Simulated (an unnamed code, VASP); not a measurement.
## One calculation of Zr3W, two programs

```
Zr W
1.0
     2.94258   -4.85478    0.24992
     2.94258    4.85478    0.24992
    -1.22021    0.00000    2.75668
Zr W
3 1
Direct
  0.50000 0.50000 0.00000
  0.00000 0.50000 0.50000
  0.50000 0.00000 0.50000
  0.00000 0.00000 0.00000
```

Alike in both runs: functional PBE; k mesh 4 × 4 × 6; occupations gaussian, width 0.2 eV; no spin polarisation.

The unnamed code relaxed the structure, and its values are those at the end. VASP's run is a single point on that final structure, the one shown.

|  | VASP | unnamed code |
| --- | --- | --- |
| version | VASP 6.6.1 | unnamed code |
| potentials or method | VASP PAW PBE potentials, release 64 (Zr_sv, W_sv) | scalar-relativistic, plane waves, PAW |
| plane-wave cutoff (eV) | 500 | 420 |
| valence electrons in the cell | 50 | 50 |

|  | VASP | unnamed code | unnamed code less VASP |
| --- | --- | --- | --- |
| gap on the k mesh at the Fermi level (eV) | none | none | - |
| pressure (GPa) | 0.2 | 0.2 | -0.08 |

A gap of «none» marks a metal or a gap that the smearing closes. The functional is the same, so the differences come from potentials, cutoffs and numerics.

The k mesh is coarse, so the values compare programs but aren't converged. Spin-orbit coupling is off throughout.

How long it took:

- unnamed code: 139 s of wall time on 1 thread of an Intel Xeon at 2.5 GHz (Skylake/Cascade Lake), started by `dft run input.yaml --threads 1 --pin off --max-ram 2560MiB --backend cpu --events-out ev --progress --plain --runs-dir out`.

Each run was timed once on a host shared with other jobs, which can slow it. The unnamed code's time covers its whole relaxation, of 11 steps. The unnamed code was a development build.
